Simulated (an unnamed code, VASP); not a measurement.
Two plane-wave programs on Ta

INCAR

```
SYSTEM = Ta
PREC = Accurate
ENCUT = 520
EDIFF = 1E-6
ISMEAR = -1
SIGMA = 0.05
LREAL = .FALSE.
LASPH = .TRUE.
NELM = 60
ALGO = Normal
ISIF = 2
LWAVE = .FALSE.
LCHARG = .FALSE.
GGA = PS
NBANDS = 24
```

KPOINTS

```
Automatic mesh
0
G
  9 9 13
  0 0 0
```

POSCAR

```
Ta
1.0
    0.0000000000      3.2820482161     -3.2820482161
   -3.2820482161      0.0000000000      3.2820482161
    1.6410241081      1.6410241081      1.6410241081
Ta
3
Direct
    0.0000000000      0.0000000000      0.0000000000
    0.3333333330      0.6666666670      0.3333333330
    0.6666666670      0.3333333330      0.6666666670
```

Input for the unnamed code:

```yaml
crystal:
  lattice:
    - [0.0, 3.2820482161, -3.2820482161]
    - [-3.2820482161, 0.0, 3.2820482161]
    - [1.6410241081, 1.6410241081, 1.6410241081]
  atoms:
    - { symbol: Ta, position: [0.0, 0.0, 0.0] }
    - { symbol: Ta, position: [0.333333333, 0.666666667, 0.333333333] }
    - { symbol: Ta, position: [0.666666667, 0.333333333, 0.666666667] }
kpoints:
  mp_grid: { grid: [9, 9, 13] }
scf:
  occupations: { method: fermi_dirac, width: 0.05 }
hamiltonian:
  xc: pbesol
  pseudopotentials: { kind: paw }
output:
  forces: true
  stress: true
  eigenvalues: true
```

Alike in both runs: task single point; functional PBEsol; k mesh 9 × 9 × 13; occupations fermi-dirac, width 0.05 eV; no spin polarisation.

|  | VASP | unnamed code |
| --- | --- | --- |
| version | VASP 6.6.1 | unnamed code |
| potentials or method | VASP PAW PBE potentials, release 64 (Ta_pv) | PAW with the unnamed code's default frozen-core files, scalar-relativistic |
| plane-wave cutoff (eV) | 520 | 420 |
| valence electrons in the cell | 33 | 39 |

```tsv
	VASP	unnamed code	unnamed code less VASP
pressure (GPa)	0.1	-0.1	-0.19
```

VASP's potentials were made for PBE, not for PBEsol. VASP's potentials hold 33 valence electrons a cell and the unnamed code's 39, so a difference there can come from the potentials and not from the codes.

Spin-orbit coupling is off throughout.

Time and hardware:

- unnamed code: 2.7 s of wall time on 2 threads of an Intel Xeon Platinum 8488C (Sapphire Rapids), started by `dft run input.yaml --threads 2 --pin off --max-ram 4096MiB --backend cpu --events-out ev --progress --plain --runs-dir out`.

Each time is that of a single run on a host shared with other jobs, which can slow it. A time includes anything else that the run computed. The unnamed code was a development build. These times show the scale of the cost.
